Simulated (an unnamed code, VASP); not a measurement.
## One calculation of OsC6, two programs

```
CELL_PARAMETERS angstrom
0.00000 3.20106 3.20106
3.20106 0.00000 3.20106
3.20106 3.20106 0.00000
ATOMIC_POSITIONS crystal
Os 0.00000 0.00000 0.00000
C 0.32221 0.67779 0.67779
C 0.67779 0.32221 0.32221
C 0.67779 0.32221 0.67779
C 0.32221 0.67779 0.32221
C 0.67779 0.67779 0.32221
C 0.32221 0.32221 0.67779
```

Alike in both runs: functional PBE; k mesh 8 × 8 × 8; occupations gaussian, width 0.02 eV; no spin polarisation.

The unnamed code relaxed the structure, and its values are those at the end. VASP's run is a single point on that final structure, the one shown.

|  | VASP | unnamed code |
| --- | --- | --- |
| version | VASP 6.6.1 | unnamed code |
| potentials or method | VASP PAW PBE potentials, release 64 (Os_sv_GW, C_h) | scalar-relativistic, plane waves, PAW |
| plane-wave cutoff (eV) | 1300 | 420 |
| valence electrons in the cell | 40 | 40 |

The unnamed code gave:

- gap on the k mesh at the Fermi level (eV): 0.93
- least direct gap on the mesh (eV): 0.93
- pressure (GPa): 0.0
- rms of the force components (eV/Å): 0.000

Task: Estimate VASP's values.

Result: gap on the k mesh at the Fermi level (eV): 0.93; least direct gap on the mesh (eV): 0.93; pressure (GPa): 0.0; rms of the force components (eV/Å): 0.010.

Neither program's run includes spin-orbit coupling.

Time and hardware:

- unnamed code: 4.8 s of wall time on 1 thread of an Intel Xeon 6975P-C (Granite Rapids), started by `dft run input.yaml --threads 1 --pin off --max-ram 2048MiB --backend cpu --events-out ev --progress --plain --runs-dir out`.

Each run was timed once on a host shared with other jobs, which can slow it. The unnamed code's time covers its whole relaxation, of 3 steps. The unnamed code was a development build.
